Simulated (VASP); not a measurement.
# Ti2Cl (R-3m) in VASP: notebook

The runs below take Ti2Cl through single point, relaxation of cell and atoms, with PBE.

Everything below comes from runs of VASP 6.6.1. Logs are shortened: lines on timing, memory, paths and dates and some standing lists are left out, and cuts for length are marked.

### Step 1. The cell of the first run

Symmetry: R-3m, No. 166, trigonal system. The conventional cell has a = 4.629 Å, b = 4.629 Å, c = 8.078 Å, α = 90.00°, β = 90.00°, γ = 120.00°. Within 3.0 Å of Ti (site symmetry 3m) lie 4 Cl at 2.26 to 2.71 Å and 3 Ti at 2.81 Å. Within 3.0 Å of Cl (site symmetry -3m) lie 8 Ti at 2.26 to 2.71 Å.

The cell was generated, and may not be a known phase.

### Step 2. Single point, PBE, collinear spin

Contents of INCAR:

```
SYSTEM = Ti2Cl
ALGO = Normal
EDIFF = 1E-6
ENCUT = 520
GGA = PE
ISIF = 2
ISMEAR = 0
ISPIN = 2
LASPH = .True.
LCHARG = .False.
LMAXMIX = 4
LORBIT = 11
LREAL = .False.
LWAVE = .False.
MAGMOM = 1 1 0
NBANDS = 26
NELM = 150
PREC = Accurate
SIGMA = 0.2
```

Contents of KPOINTS:

```
k-points
0
Gamma
  5 5 5
  0 0 0
```

Contents of POSCAR:

```
Ti2Cl
1.0
    2.3142669458      1.3361426441      2.6925643956
   -2.3142669458      1.3361426441      2.6925643956
    0.0000000000     -2.6722852883      2.6925643956
Ti Cl
2 1
Direct
    0.7802119583      0.7802119583      0.7802119583
    0.2197880417      0.2197880417      0.2197880417
    0.5000000000      0.5000000000      0.5000000000
```

Potentials or basis: VASP PAW PBE potentials, release 64 (Ti_sv, Cl).

Started as:

```console
cat potpaw_PBE.64/Ti_sv/POTCAR potpaw_PBE.64/Cl/POTCAR > POTCAR
mpirun -np 1 vasp_std > vasp.out
```

OUTCAR:

```text
SYSTEM = Ti2Cl
   EDIFF = 1E-6
   ENCUT = 520
   GGA = PE
   ISIF = 2
   ISMEAR = 0
   ISPIN = 2
   LASPH = .True.
   LORBIT = 11
   LREAL = .False.
   NELM = 150
   PREC = Accurate

 ion  position               nearest neighbor table
   1  0.780  0.780  0.780-   3 2.26   3 2.71   3 2.71   3 2.71   2 2.81   2 2.81   2 2.81
   2  0.220  0.220  0.220-   3 2.26   3 2.71   3 2.71   3 2.71   1 2.81   1 2.81   1 2.81
   3  0.500  0.500  0.500-   1 2.26   2 2.26   2 2.71   2 2.71   1 2.71   1 2.71   2 2.71   1 2.71

  LATTYP: Found a trigonal (rhomboedric) cell.
 ALAT       =     3.7935486930
 COS(alpha) =     0.2556699121

  Lattice vectors:

 A1 = (   2.3142669458,   1.3361426441,   2.6925643956)
 A2 = (  -2.3142669458,   1.3361426441,   2.6925643956)
 A3 = (   0.0000000000,  -2.6722852883,   2.6925643956)

Analysis of symmetry for initial positions (statically):
=====================================================================
 Subroutine PRICEL returns:
 Original cell was already a primitive cell.

 Routine SETGRP: Setting up the symmetry group for a
 trigonal (rhombohedral) supercell.

 Subroutine GETGRP returns: Found 12 space group operations
 (whereof 12 operations were pure point group operations)
 out of a pool of 12 trial point group operations.

The static configuration has the point symmetry D_3d.

Analysis of symmetry for dynamics (positions and initial velocities):
=====================================================================
 Subroutine PRICEL returns:
 Original cell was already a primitive cell.

 Routine SETGRP: Setting up the symmetry group for a
 trigonal (rhombohedral) supercell.

 Subroutine GETGRP returns: Found 12 space group operations
 (whereof 12 operations were pure point group operations)
 out of a pool of 12 trial point group operations.

The dynamic configuration has the point symmetry D_3d.

Analysis of structural, dynamic, and magnetic symmetry:
=====================================================================
 Subroutine PRICEL returns:
 Original cell was already a primitive cell.

 Routine SETGRP: Setting up the symmetry group for a
 trigonal (rhombohedral) supercell.

 Subroutine GETGRP returns: Found 12 space group operations
 (whereof 12 operations were pure point group operations)
 out of a pool of 12 trial point group operations.

The overall configuration has the point symmetry D_3d.

 Subroutine INISYM returns: Found 12 space group operations
 (whereof 12 operations are pure point group operations),
 and found     1 'primitive' translations

----------------------------------------------------------------------------------------

                                     Primitive cell

  volume of cell :      49.9555

  direct lattice vectors                    reciprocal lattice vectors
     2.314266946  1.336142644  2.692564396     0.216051135  0.124737181  0.123797720
    -2.314266946  1.336142644  2.692564396    -0.216051135  0.124737181  0.123797720
     0.000000000 -2.672285288  2.692564396     0.000000000 -0.249474362  0.123797720

  length of vectors
     3.793548693  3.793548693  3.793548693     0.278501944  0.278501944  0.278501944

  position of ions in fractional coordinates (direct lattice)
     0.780211958  0.780211958  0.780211958
     0.219788042  0.219788042  0.219788042
     0.500000000  0.500000000  0.500000000

  ion indices of the primitive-cell ions
   primitive index   ion index
                 1           1
                 2           2
                 3           3

----------------------------------------------------------------------------------------

 KPOINTS: k-points

Automatic generation of k-mesh.
 Grid dimensions read from file:
 generate k-points for:    5    5    5

 Generating k-lattice:

  Cartesian coordinates                     Fractional coordinates (reciprocal lattice)
     0.043210227  0.024947436  0.024759544     0.200000000  0.000000000  0.000000000
    -0.043210227  0.024947436  0.024759544     0.000000000  0.200000000  0.000000000
     0.000000000 -0.049894872  0.024759544     0.000000000  0.000000000  0.200000000

  Length of vectors
     0.055700389  0.055700389  0.055700389

  Shift w.r.t. Gamma in fractional coordinates (k-lattice)
     0.000000000  0.000000000  0.000000000

 Subroutine IBZKPT returns following result:
 ===========================================

 Found     19 irreducible k-points:

 Following reciprocal coordinates:
            Coordinates               Weight
  0.000000  0.000000  0.000000      1.000000
  0.200000  0.000000  0.000000      6.000000
  0.400000  0.000000  0.000000      6.000000
  0.200000  0.200000  0.000000      6.000000
  0.400000  0.200000  0.000000     12.000000
 -0.400000  0.200000 -0.000000     12.000000
[... 11 lines left out ...]
  0.400000  0.400000  0.400000      2.000000
 -0.400000  0.400000  0.400000      6.000000
   k-points           NKPTS =     19   k-points in BZ     NKDIM =     19   number of bands    NBANDS=     26
   number of dos      NEDOS =    301   number of ions     NIONS =      3
   total plane-waves  NPLWV =  21952
   dimension x,y,z NGX =    28 NGY =   28 NGZ =   28
   dimension x,y,z NGXF=    56 NGYF=   56 NGZF=   56
   ions per type =               2   1
   NGX,Y,Z   is equivalent  to a cutoff of  12.27, 12.27, 12.27 a.u.
   NGXF,Y,Z  is equivalent  to a cutoff of  24.54, 24.54, 24.54 a.u.
 SYSTEM =  Ti2Cl
   PREC   = accura    normal or accurate (medium, high low for compatibility)
   ISTART =      0    job   : 0-new  1-cont  2-samecut
   ICHARG =      2    charge: 1-file 2-atom 10-const
   ISPIN  =      2    spin polarized calculation?
   LNONCOLLINEAR =      F non collinear calculations
   LSORBIT =      F    spin-orbit coupling
   LASPH  =      T    aspherical Exc in radial PAW
   ENCUT  =  520.0 eV  38.22 Ry    6.18 a.u.   7.05  7.05  7.05*2*pi/ulx,y,z
   NELM   =    150;   NELMIN=  2; NELMDL= -5     # of ELM steps
   EDIFF  = 0.1E-05   stopping-criterion for ELM
   LREAL  =      F    real-space projection
   EDIFFG = 0.1E-04   stopping-criterion for IOM
   NSW    =      0    number of steps for IOM
   IBRION =     -1    ionic relax: 0-MD 1-quasi-New 2-CG
   NFREE  =      0    steps in history (QN), initial steepest desc. (CG)
   ISIF   =      2    stress and relaxation
   ISYM   =      2    0-nonsym 1-usesym 2-fastsym
   POTIM  = 0.5000    time-step for ionic-motion
   TEBEG  =    0.0;   TEEND  =   0.0 temperature during run
   PSTRESS=    0.0 pullay stress
   NELECT =      31.0000    total number of electrons
   NUPDOWN=      -1.0000    fix difference up-down
   EMIN   =  10.00;   EMAX   =-10.00  energy-range for DOS
   EFERMI =   0.00;   METHOD = LEGACY
   ISMEAR =     0;   SIGMA  =   0.20  broadening in eV -4-tet -1-fermi 0-gaus
   EFERMI_NEDOS =   21; number of points for ismear=-14 and -15
   IALGO  =     38    algorithm
   IMIX   =      4    mixing-type and parameters
     AMIX     =   0.40;   BMIX     =  1.00
     AMIX_MAG =   1.60;   BMIX_MAG =  1.00
  volume/ion in A,a.u.               =      16.65       112.37
  Fermi-wavevector in a.u.,A,eV,Ry     =   1.396371  2.638759 26.529351  1.949852
  Thomas-Fermi vector in A             =   2.519732
   LORBIT       =     11    0 simple, 1 ext, 2 COOP (PROOUT), +10 PAW based schemes
   GGA     = PE    functional components
   LHFCALC =     F    Hartree Fock is set to
   AEXX    =    0.0000 exact exchange contribution
   IVDW    =     0    specifies the selected vdW correction
   LEPSILON=     F    determine dielectric tensor
   LRPA    =     F    only Hartree local field effects (RPA)
 spin polarized calculation
 Gauss-broadening in eV      SIGMA  =   0.20
  energy-cutoff  :      520.00
  volume of cell :       49.96
 maximum number of plane-waves:      1359
   NGX = 15   NGY = 15   NGZ = 15

 number of electron      30.9999999 magnetization      -0.0052769

 number of electron      30.9999999 magnetization       0.0006171

 Free energy of the ion-electron system (eV)
  ---------------------------------------------------
  ext. energy  EPLUGINS =         0.00000000
  ---------------------------------------------------
  free energy    TOTEN  =       -17.28269865 eV

  energy without entropy =      -17.21873755  energy(sigma->0) =      -17.25071810

 E-fermi :   9.2062     XC(G=0): -11.3088

 val. band max:        9.1881240889   @ k =  -0.4000   0.4000   0.0000
 cond. band min:       9.2342410157   @ k =  -0.2000   0.2000   0.0000
 fundamental gap:      0.0461169268
 Fermi energy:         9.2061910026

 spin component 1

 k-point     1 :       0.0000    0.0000    0.0000
  band No.  band energies     occupation
      1     -47.8713      1.00000
      2     -47.7587      1.00000
      3     -24.2825      1.00000
      4     -24.2415      1.00000
      5     -24.2415      1.00000
      6     -24.2023      1.00000
[... 18 lines left out ...]
     25      12.8489      0.00000
     26      18.3266      0.00000
[... 498 lines left out ...]
      3     -24.3393      1.00000
      4     -24.2836      1.00000
      5     -24.2225      1.00000
      6     -24.1751      1.00000
[... 18 lines left out ...]
     25      14.3284      0.00000
     26      16.6703      0.00000
 Fermi energy:         9.2061910026

 spin component 2

 k-point     1 :       0.0000    0.0000    0.0000
  band No.  band energies     occupation
      1     -47.8710      1.00000
      2     -47.7585      1.00000
      3     -24.2823      1.00000
      4     -24.2413      1.00000
      5     -24.2413      1.00000
      6     -24.2021      1.00000
[... 18 lines left out ...]
     25      12.8492      0.00000
     26      18.3267      0.00000
[... 499 lines left out ...]
      4     -24.2834      1.00000
      5     -24.2223      1.00000
      6     -24.1749      1.00000
[... 18 lines left out ...]
     25      14.3286      0.00000
     26      16.6704      0.00000

------------------------ aborting loop because EDIFF is reached ----------------------------------------

  FORCE on cell =-STRESS in cart. coord.  units (eV):
  Direction    XX          YY          ZZ          XY          YZ          ZX
  --------------------------------------------------------------------------------------
  -------------------------------------------------------------------------------------
  Total        0.0748879      0.0748879      0.2685402      0.0000000     -0.0000000      0.0000000
  in kB        2.4018092      2.4018092      8.6126385      0.0000000     -0.0000000      0.0000000
  external PRESSURE =       4.4720856 kB  Pullay stress =       0.0000000 kB

 VOLUME and BASIS-vectors are now :
 -----------------------------------------------------------------------------
  energy-cutoff  :      520.00
  volume of cell :       49.96
      direct lattice vectors                 reciprocal lattice vectors
     2.314266946  1.336142644  2.692564396     0.216051135  0.124737181  0.123797720
    -2.314266946  1.336142644  2.692564396    -0.216051135  0.124737181  0.123797720
     0.000000000 -2.672285288  2.692564396     0.000000000 -0.249474362  0.123797720

 POSITION                                       TOTAL-FORCE (eV/Angst)
 -----------------------------------------------------------------------------------
      0.00000     -0.00000      6.30231         0.000000     -0.000000      0.094565
      0.00000     -0.00000      1.77538         0.000000      0.000000     -0.094565
      0.00000     -0.00000      4.03885         0.000000      0.000000     -0.000000
 -----------------------------------------------------------------------------------
    total drift:                               -0.000000      0.000000      0.000000

  FREE ENERGIE OF THE ION-ELECTRON SYSTEM (eV)
  ---------------------------------------------------
  free  energy   TOTEN  =       -17.2826986458 eV

  energy  without entropy=      -17.2187375514  energy(sigma->0) =      -17.25071810

 total charge

# of ion       s       p       d       tot
------------------------------------------
    1        2.169   6.077   2.065  10.310
    2        2.169   6.077   2.065  10.310
    3        1.609   3.477   0.000   5.085
--------------------------------------------------
tot          5.946  15.631   4.129  25.706

 magnetization (x)

# of ion       s       p       d       tot
------------------------------------------
    1        0.000   0.000   0.000   0.000
    2        0.000   0.000   0.000   0.000
    3       -0.000  -0.000   0.000  -0.000
--------------------------------------------------
tot          0.000   0.000   0.000   0.000
```

Run time: 77 s. Hardware: 1 thread of Intel Xeon 8259CL, shared host; peak memory 0.19 GiB.

Results:

```yaml
Free_energy: -17.2827 eV
Pressure: 0.4 GPa
Largest_force: 0.095 eV/Å
Net_moment: 0.00 μB per cell
Valence_electrons_inside_the_program's_atomic_spheres: Ti 10.31; Cl 5.08
```

Forces in eV/Å, atoms in the order of the input:
```
Ti   0.000  0.000  0.095
Ti   0.000  0.000 -0.095
Cl   0.000  0.000  0.000
```

Stress tensor (GPa, compression positive):
```
0.24 0.00 0.00
0.00 0.24 0.00
0.00 0.00 0.86
```

Levels at points of the mesh, in eV from the Fermi level:
Spin up:
| k point | band 13 | band 14 | band 15 | band 16 | band 17 | band 18 |
| --- | --- | --- | --- | --- | --- | --- |
| (0.00, 0.00, 0.00) | -2.74 | -1.09 | -1.09 | 0.38 | 0.86 | 0.86 |
Spin down:
```csv
k point,band 13,band 14,band 15,band 16,band 17,band 18
"(0.00, 0.00, 0.00)",-2.74,-1.09,-1.09,0.38,0.86,0.86
```

### Step 3. Relaxation of cell and atoms, PBE, collinear spin

This run uses another cell than the first one, of 19.26 Å³/atom.

Contents of INCAR:

```
PREC = Accurate ; ENCUT = 600
EDIFF = 1E-6 ; ISMEAR = 0
SIGMA = 0.2 ; LREAL = F
LASPH = T ; NELM = 150
ALGO = Normal ; ISIF = 3
LWAVE = F ; LCHARG = F
ISPIN = 2 ; MAGMOM = 1 1 0
LORBIT = 11 ; LMAXMIX = 4
GGA = PE ; IBRION = 2
NSW = 36 ; EDIFFG = -0.08
```

Contents of KPOINTS:

```
Automatic mesh
0
Gamma
  5 5 5
```

Contents of POSCAR:

```
Ti2Cl
1.0
    2.2294396600      1.2871675900      3.3556112700
   -2.2294396600      1.2871675900      3.3556112700
    0.0000000000     -2.5743351800      3.3556112700
Ti Cl
2 1
Direct
    0.7837804400      0.7837804400      0.7837804400
    0.2162195600      0.2162195600      0.2162195600
    0.5000000000      0.5000000000      0.5000000000
```

Potentials or basis: VASP PAW PBE potentials, release 64 (Ti_sv, Cl).

Started as:

```console
cat potpaw_PBE.64/Ti_sv/POTCAR potpaw_PBE.64/Cl/POTCAR > POTCAR
mpirun -np 1 vasp_std > vasp.out
```

Wall time 24 min (1 thread of Intel Xeon 8259CL, shared host); peak memory 0.27 GiB.

It converged, with:

| Item | Value |
| --- | --- |
| Free energy | -17.2852 eV |
| Relaxed volume | 16.87 Å³/atom |
| Relaxed cell | a = 3.806 Å, b = 3.806 Å, c = 3.806 Å, α = 75.43°, β = 75.43°, γ = 75.43° |
| Space group after relaxing (to 0.1 Å) | R-3m (No. 166) |
| Pressure after relaxing | -0.6 GPa |
| Largest force after relaxing | 0.040 eV/Å |
| Net moment | 0.00 μB per cell |
| Valence electrons inside the program's atomic spheres | Ti 10.29; Cl 5.08 |

Forces in eV/Å, atoms in the order of the input:
```
Ti   0.000  0.000  0.040
Ti   0.000  0.000 -0.040
Cl   0.000  0.000  0.000
```

Stress tensor (GPa, compression positive):
```
-0.65  0.00  0.00
 0.00 -0.65  0.00
 0.00  0.00 -0.43
```

Final structure:
```
Ti Cl
1.0
     2.32864    1.34444    2.69425
    -2.32864    1.34444    2.69425
     0.00000   -2.68888    2.69425
Ti Cl
2 1
Direct
  0.78134 0.78134 0.78134
  0.21866 0.21866 0.21866
  0.50000 0.50000 0.50000
```

Levels at points of the mesh, in eV from the Fermi level:
Spin up:
```csv
k point,band 13,band 14,band 15,band 16,band 17,band 18
"(0.00, 0.00, 0.00)",-2.76,-1.02,-1.02,0.34,0.82,0.82
```
Spin down:
```
           k point  band 11  band 12  band 13  band 14  band 15  band 16  band 17  band 18  band 19  band 20
(0.00, 0.00, 0.00)    -7.66    -7.48    -2.76    -1.02    -1.02     0.34     0.82     0.82     1.48     1.48
```

Caveat: the relaxation stopped at a loose force limit of 0.08 eV/Å, so its end isn't a converged minimum.
